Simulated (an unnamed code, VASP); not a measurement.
# CsI in VASP and in the unnamed code

```
Cs I
1.0
     0.00000    3.90508    3.90508
     3.90508    0.00000    3.90508
     3.90508    3.90508    0.00000
Cs I
1 1
Cartesian
  0.0000 0.0000 0.0000
  3.9051 3.9051 3.9051
```

Alike in both runs: task single point; functional RPBE; k mesh 4 × 4 × 4; occupations gaussian, width 0.065 eV; no spin polarisation.

```csv
,VASP,unnamed code
version,VASP 6.6.1,unnamed code
potentials or method,"VASP PAW PBE potentials, release 64 (Cs_sv, I), cutoff 500 eV","scalar-relativistic, plane waves, PAW"
valence electrons in the cell,16,26
```

VASP gave:

```
gap on the k mesh at the Fermi level (eV) : 4.19
least direct gap on the mesh (eV)         : 4.19
pressure (GPa)                            : 1.0
```

**Question.** Estimate the unnamed code's values.

**Answer.** gap on the k mesh at the Fermi level (eV): 4.20; least direct gap on the mesh (eV): 4.20; pressure (GPa): 1.0.

VASP's potentials were made for PBE, not for RPBE. The functional is the same, so the differences come from potentials, cutoffs and numerics. VASP's potentials hold 16 valence electrons a cell and the unnamed code's 26, so a difference there can come from the potentials and not from the codes.

Neither program's run includes spin-orbit coupling.

Cost of the runs:

|  | VASP | unnamed code |
| --- | --- | --- |
| wall time | not given | 4.3 s |
| run on | 1 core | 1 thread |
| processor | Intel Xeon Platinum 8488C (Sapphire Rapids) | not recorded |
| launch command | `mpirun -np 1 vasp_std > vasp.out` | `dft run input.yaml --threads 1 --pin off --max-ram 1331MiB --backend cpu --events-out ev --progress --plain --runs-dir out` |

Each time is that of a single run on a shared host, so it is rough. A time includes anything else that the run computed. The unnamed code was a development build.
